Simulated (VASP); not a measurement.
A run of VASP 6.6.1 is set up as follows.

The input INCAR:

```
SYSTEM = HfO2
  ALGO = Normal
  EDIFF = 1E-7
  ENCUT = 520
  ISIF = 2
  ISMEAR = 0
  LASPH = .TRUE.
  LCHARG = .FALSE.
  LREAL = .FALSE.
  LWAVE = .FALSE.
  NBANDS = 56
  NELM = 60
  PREC = Accurate
  SIGMA = 0.05
```

KPOINTS

```
k-points
0
G
  5 7 3
  0 0 0
```

Contents of POSCAR:

```
HfO2
1.0
    0.0000000000     -4.7888991458      0.0000000000
    0.0000000000      0.0000000000     -3.1858186391
   11.5777982917      0.0000000000      0.0000000000
Hf O
4 8
Direct
    0.0000000000      0.0000000000      0.2471839686
    0.0000000000      0.0000000000      0.6608117608
    0.5000000000      0.5000000000      0.0403700725
    0.5000000000      0.5000000000      0.4539978647
    0.1951075729      0.5000000000      0.7415136755
    0.1951075729      0.5000000000      0.3278858833
    0.6951075729      0.0000000000      0.7869237422
    0.6951075729      0.0000000000      0.3732959501
    0.3048924271      0.0000000000      0.1210719872
    0.3048924271      0.0000000000      0.5346997794
    0.8048924271      0.5000000000      0.1664820540
    0.8048924271      0.5000000000      0.5801098461
```

Potentials or basis: VASP PAW LDA potentials, release 64 (Hf_pv, O).

Run with:

```console
$ cat potpaw_LDA.64/Hf_pv/POTCAR potpaw_LDA.64/O/POTCAR > POTCAR
$ mpirun -np 1 vasp_std > vasp.out
```

Problem. What does it give for the largest force?

Solution. 3.319 eV/Å.

Problem. Predict the pressure.

Solution. -6.8 GPa.

Problem. Estimate the band gap on the k mesh.

Solution. Zero (bands 44 and 45 overlap by 0.07 eV).

Forces on the atoms (eV/Å):
```
Hf   3.048  0.124  0.000
Hf   2.993 -0.372  0.000
Hf  -0.230 -1.691  0.000
Hf   3.295 -0.395  0.000
O   -0.186  0.887  0.000
O   -1.591  0.868  0.000
O    1.463 -0.167  0.000
O   -1.587 -0.773  0.000
O   -1.450 -0.390  0.000
O   -1.526 -0.751  0.000
O   -2.498  1.653  0.000
O   -1.731  1.007  0.000
```

Caveat: the cell differs from its parent crystal (the distance across one plane changed); the stress differs along the axes, from -13 to -4 GPa; spin-orbit coupling is left out, which moves the levels of the heavy elements; forces of over 1 eV/Å act on the atoms, so gaps and moduli don't describe the material at rest.

Run time: the LDA single point behind this (12 atoms in its input) took 5.9 min (wall time) on one MPI rank of Intel Xeon 6975P-C (Granite Rapids). The host was shared with other jobs.
